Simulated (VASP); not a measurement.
# Rh (Fm-3m) in VASP: notebook, part 2 of 2

VASP 6.6.1.

### 3 Single point, PBE

This run uses another cell than the first one, of 14.05 Å³/atom.

INCAR reads:

```
SYSTEM = Rh
PREC = Accurate
ENCUT = 500
EDIFF = 1E-6
ISMEAR = 0
SIGMA = 0.1
LREAL = .False.
LASPH = .True.
NELM = 120
ALGO = Normal
ISIF = 2
LWAVE = .False.
LCHARG = .False.
GGA = PE
NBANDS = 14
GGA_COMPAT = .False.
```

KPOINTS reads:

```
Automatic mesh
0
Gamma
  18 18 18
  0 0 0
```

POSCAR reads:

```
Rh
1.0
    0.0000000000      1.9150505866      1.9150505866
    1.9150505866      0.0000000000      1.9150505866
    1.9150505866      1.9150505866      0.0000000000
Rh
1
Direct
    0.0000000000      0.0000000000      0.0000000000
```

Potentials or basis: VASP PAW PBE potentials, release 64 (Rh_pv).

Launch:

```
$ cat potpaw_PBE.64/Rh_pv/POTCAR > POTCAR
$ mpirun -np 1 vasp_std > vasp.out
```

OUTCAR:

```text
SYSTEM = Rh
   PREC = Accurate
   ENCUT = 500
   EDIFF = 1E-6
   ISMEAR = 0
   LREAL = .False.
   LASPH = .True.
   NELM = 120
   ISIF = 2
   GGA = PE

 ion  position               nearest neighbor table
   1  0.000  0.000  0.000-

  LATTYP: Found a face centered cubic cell.
 ALAT       =     3.8301011732

  Lattice vectors:

 A1 = (   0.0000000000,   1.9150505866,   1.9150505866)
 A2 = (   1.9150505866,   0.0000000000,   1.9150505866)
 A3 = (   1.9150505866,   1.9150505866,   0.0000000000)

Analysis of symmetry for initial positions (statically):
=====================================================================
 Subroutine PRICEL returns:
 Original cell was already a primitive cell.

 Routine SETGRP: Setting up the symmetry group for a
 face centered cubic supercell.

 Subroutine GETGRP returns: Found 48 space group operations
 (whereof 48 operations were pure point group operations)
 out of a pool of 48 trial point group operations.

The static configuration has the point symmetry O_h .

Analysis of symmetry for dynamics (positions and initial velocities):
=====================================================================
 Subroutine PRICEL returns:
 Original cell was already a primitive cell.

 Routine SETGRP: Setting up the symmetry group for a
 face centered cubic supercell.

 Subroutine GETGRP returns: Found 48 space group operations
 (whereof 48 operations were pure point group operations)
 out of a pool of 48 trial point group operations.

The dynamic configuration has the point symmetry O_h .

 Subroutine INISYM returns: Found 48 space group operations
 (whereof 48 operations are pure point group operations),
 and found     1 'primitive' translations

----------------------------------------------------------------------------------------

                                     Primitive cell

  volume of cell :      14.0466

[... 112 lines left out ...]
   LHFCALC =     F    Hartree Fock is set to
   AEXX    =    0.0000 exact exchange contribution
   IVDW    =     0    specifies the selected vdW correction
   LEPSILON=     F    determine dielectric tensor
   LRPA    =     F    only Hartree local field effects (RPA)
 non-spin polarized calculation
 Gauss-broadening in eV      SIGMA  =   0.10
  energy-cutoff  :      500.00
  volume of cell :       14.05
 maximum number of plane-waves:       368
   NGX =  9   NGY =  9   NGZ =  9

 number of electron      15.0000003 magnetization

 Free energy of the ion-electron system (eV)
  ---------------------------------------------------
  ext. energy  EPLUGINS =         0.00000000
  ---------------------------------------------------
  free energy    TOTEN  =        -7.26166190 eV

  energy without entropy =       -7.25449653  energy(sigma->0) =       -7.25807922

 E-fermi :  11.5165     XC(G=0): -13.8946

 val. band max:       11.5163150930   @ k =   0.5000   0.3889   0.0556
 cond. band min:      11.5244448359   @ k =  -0.4444   0.3333   0.1667
 fundamental gap:      0.0081297428
 Fermi energy:        11.5165018178

 k-point     1 :       0.0000    0.0000    0.0000
  band No.  band energies     occupation
      1     -34.8341      2.00000
      2     -34.8341      2.00000
      3     -34.8341      2.00000
      4       3.7131      2.00000
      5       8.5343      2.00000
      6       8.5343      2.00000
      7       8.5343      2.00000
      8      10.5493      2.00000
      9      10.5493      2.00000
     10      27.5240      0.00000
     11      32.0972      0.00000
     12      32.8630      0.00000
     13      32.8630      0.00000
     14      32.8630      0.00000
[... 377 lines left out ...]
      1     -35.1617      2.00000
      2     -34.9012      2.00000
      3     -34.8717      2.00000
      4       5.5221      2.00000
      5       8.2010      2.00000
      6       8.9138      2.00000
      7       8.9648      2.00000
      8      10.3676      2.00000
      9      11.0246      2.00000
     10      26.8220      0.00000
     11      29.1337      0.00000
     12      32.0973      0.00000
     13      34.1678      0.00000
     14      36.0331      0.00000

 [... further k-points ...]

------------------------ aborting loop because EDIFF is reached ----------------------------------------

  FORCE on cell =-STRESS in cart. coord.  units (eV):
  Direction    XX          YY          ZZ          XY          YZ          ZX
  --------------------------------------------------------------------------------------
  -------------------------------------------------------------------------------------
  Total        0.0040930      0.0040930      0.0040930      0.0000000      0.0000000      0.0000000
  in kB        0.4668507      0.4668507      0.4668507      0.0000000      0.0000000      0.0000000
  external PRESSURE =       0.4668507 kB  Pullay stress =       0.0000000 kB

 VOLUME and BASIS-vectors are now :
 -----------------------------------------------------------------------------
  energy-cutoff  :      500.00
  volume of cell :       14.05
      direct lattice vectors                 reciprocal lattice vectors
     0.000000000  1.915050587  1.915050587    -0.261089709  0.261089709  0.261089709
     1.915050587  0.000000000  1.915050587     0.261089709 -0.261089709  0.261089709
     1.915050587  1.915050587  0.000000000     0.261089709  0.261089709 -0.261089709

 POSITION                                       TOTAL-FORCE (eV/Angst)
 -----------------------------------------------------------------------------------
      0.00000      0.00000      0.00000         0.000000      0.000000      0.000000
 -----------------------------------------------------------------------------------
    total drift:                                0.000000     -0.000000      0.000000

  FREE ENERGIE OF THE ION-ELECTRON SYSTEM (eV)
  ---------------------------------------------------
  free  energy   TOTEN  =        -7.2616619036 eV

  energy  without entropy=       -7.2544965326  energy(sigma->0) =       -7.25807922
```

OSZICAR:

```text
N       E                     dE             d eps       ncg     rms          rms(c)
DAV:   1     0.120387543015E+03    0.12039E+03   -0.85359E+03  5486   0.111E+03
DAV:   2    -0.619687058046E+01   -0.12658E+03   -0.12099E+03  6102   0.337E+02
DAV:   3    -0.776022676330E+01   -0.15634E+01   -0.15611E+01  6498   0.415E+01
DAV:   4    -0.776617396829E+01   -0.59472E-02   -0.59467E-02  6354   0.261E+00
DAV:   5    -0.776622846301E+01   -0.54495E-04   -0.54494E-04  6324   0.220E-01    0.960E+00
DAV:   6    -0.727968964532E+01    0.48654E+00   -0.82333E-01  5838   0.126E+01    0.328E+00
DAV:   7    -0.726502032076E+01    0.14669E-01   -0.17288E-02  6342   0.151E+00    0.158E+00
DAV:   8    -0.726177608067E+01    0.32442E-02   -0.31153E-03  5874   0.745E-01    0.173E-01
DAV:   9    -0.726166052387E+01    0.11556E-03   -0.85293E-05  5898   0.126E-01    0.111E-02
DAV:  10    -0.726166170905E+01   -0.11852E-05   -0.31876E-06  6318   0.219E-02    0.268E-03
DAV:  11    -0.726166190356E+01   -0.19451E-06   -0.24660E-07  2952   0.689E-03
   1 F= -.72616619E+01 E0= -.72580792E+01  d E =-.716537E-02
```

Run time: 23 s. Hardware: 1 thread of Intel Xeon (Emerald Rapids), shared host; peak memory 0.15 GiB.

Results:

| Property | Result |
| --- | --- |
| Free energy | -7.2617 eV |
| Pressure | 0.0 GPa |
| Band gap on the k mesh | zero (an odd number of electrons rules out a gap without spin polarisation) |

The gap in the log of VASP goes by the Fermi energy; the results here count the filled bands.